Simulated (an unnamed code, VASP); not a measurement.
# Ca: VASP beside the unnamed code

```
Ca
1.0
     3.54429    0.00000    0.00000
    -1.77215    3.06945    0.00000
     0.00000    0.00000    5.85258
Ca
2
Direct
  0.33333 0.66667 0.25000
  0.66667 0.33333 0.75000
```

Change from the starting cell: volume scaled by 0.75, crystal datasets.

Alike in both runs: task single point; functional PBE; k mesh 11 × 11 × 6; occupations fermi-dirac, width 0.1 eV; no spin polarisation.

```csv
,VASP,unnamed code
version,VASP 6.6.1,unnamed code
potentials or method,"VASP PAW PBE potentials, release 64 (Ca_sv), cutoff 520 eV","all-electron PAW with datasets made for the crystal, scalar-relativistic"
```

|  | VASP | unnamed code | unnamed code less VASP |
| --- | --- | --- | --- |
| pressure (GPa) | 7.8 | 7.8 | -0.03 |
| traceless stress, the component that is largest in VASP (GPa) | 0.14 | 0.14 | +0.006 |

The unnamed code ran all-electron here, and VASP with PAW potentials.

Time and hardware:

|  | VASP | unnamed code |
| --- | --- | --- |
| wall time | not given | 8.2 s |
| run on | 1 core | 1 thread |
| processor | Intel Xeon Platinum 8259CL (Skylake/Cascade Lake) | Arm Neoverse V1 |
| launch command | `mpirun -np 1 vasp_std > vasp.out` | `dft run input.yaml --threads 1 --pin off --max-ram 2048MiB --backend cpu --events-out ev --progress --plain --runs-dir out` |

Each time is that of a single run on a host shared with other jobs, which can slow it. A run may also have computed things that aren't shown. The unnamed code was a development build.
